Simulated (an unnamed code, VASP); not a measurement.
One calculation of ZnSiP2, two programs

```
Zn P Si
1.0
    -2.68850    2.68850    5.23384
     2.68850   -2.68850    5.23384
     2.68850    2.68850   -5.23384
Zn P Si
2 4 2
Direct
  0.00000 0.00000 0.00000
  0.75000 0.25000 0.50000
  0.37500 0.39183 0.51683
  0.14183 0.62500 0.01683
  0.87500 0.85817 0.48317
  0.60817 0.12500 0.98317
  0.50000 0.50000 0.00000
  0.25000 0.75000 0.50000
```

Alike in both runs: task single point; functional PBE; k mesh 6 × 6 × 6; occupations fermi-dirac, width 0.02 eV; no spin polarisation.

|  | VASP | unnamed code |
| --- | --- | --- |
| version | VASP 6.6.1 | unnamed code |
| potentials or method | VASP PAW PBE potentials, release 64 (Zn, P, Si) | plane waves, PAW |
| plane-wave cutoff (eV) | 500 | 420 |
| valence electrons in the cell | 52 | 52 |

The unnamed code gave:

| Item | Value |
| --- | --- |
| gap on the k mesh at the Fermi level (eV) | 1.31 |
| pressure (GPa) | 2.0 |
| rms of the force components (eV/Å) | 0.007 |

**Question.** Estimate VASP's values.

**Answer.** gap on the k mesh at the Fermi level (eV): 1.32; pressure (GPa): 2.0; rms of the force components (eV/Å): 0.006.

How long it took:

|  | VASP | unnamed code |
| --- | --- | --- |
| wall time | not given | 11 s |
| run on | 1 core | 4 threads |
| processor | Intel Xeon 6975P-C (Granite Rapids) | Arm Neoverse V1 |
| launch command | `mpirun -np 1 vasp_std > vasp.out` | `dft run input.yaml --threads 4 --pin off --max-ram 7372MiB --backend cpu --events-out ev --progress --plain --runs-dir out` |

Each run was timed once on a host shared with other jobs, which can slow it. A time includes anything else that the run computed. The unnamed code was a development build. These times show the scale of the cost.
